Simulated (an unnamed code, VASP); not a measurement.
# NaF in VASP and in the unnamed code

```
CELL_PARAMETERS angstrom
3.33155 0.00000 0.00000
0.00000 3.33155 0.00000
0.00000 0.00000 6.03888
ATOMIC_POSITIONS crystal
Na 0.00000 0.50000 0.00000
Na 0.50000 0.00000 0.50000
F 0.50000 0.50000 0.25000
F 0.50000 0.50000 0.75000
```

Change from the starting cell: ordered vacancies on the anion sites of fluorite (P4_2/mmc, No. 131).

Alike in both runs: functional PBE; k mesh 6 × 6 × 4; occupations gaussian, width 0.02 eV; no spin polarisation.

The unnamed code relaxed the structure, and its values are those at the end. VASP's run is a single point on that final structure, the one shown.

|  | VASP | unnamed code |
| --- | --- | --- |
| version | VASP 6.6.1 | unnamed code |
| potentials or method | VASP PAW PBE potentials, release 64 (Na_pv, F) | scalar-relativistic, plane waves, PAW |
| plane-wave cutoff (eV) | 520 | 420 |
| valence electrons in the cell | 28 | 32 |

|  | VASP | unnamed code | unnamed code less VASP |
| --- | --- | --- | --- |
| gap on the k mesh at the Fermi level (eV) | 4.63 | 4.65 | +0.019 |
| least direct gap on the mesh (eV) | 4.64 | 4.66 | +0.019 |
| pressure (GPa) | -0.1 | 0.0 | +0.03 |

The functional is the same, so the differences come from potentials, cutoffs and numerics. VASP's potentials hold 28 valence electrons a cell and the unnamed code's 32, so a difference there can come from the potentials and not from the codes.

Time and hardware:

|  | VASP | unnamed code |
| --- | --- | --- |
| wall time | not given | 30 s |
| run on | 1 core | 1 thread |
| processor | Intel Xeon Platinum 8259CL (Skylake/Cascade Lake) | Arm Neoverse V1 |
| launch command | `mpirun -np 1 vasp_std > vasp.out` | `dft run input.yaml --threads 1 --pin off --max-ram 2048MiB --backend cpu --events-out ev --progress --plain --runs-dir out` |

Each run was timed once on a shared host, so it is rough. The unnamed code's time covers its whole relaxation, of 10 steps. The unnamed code was a development build.
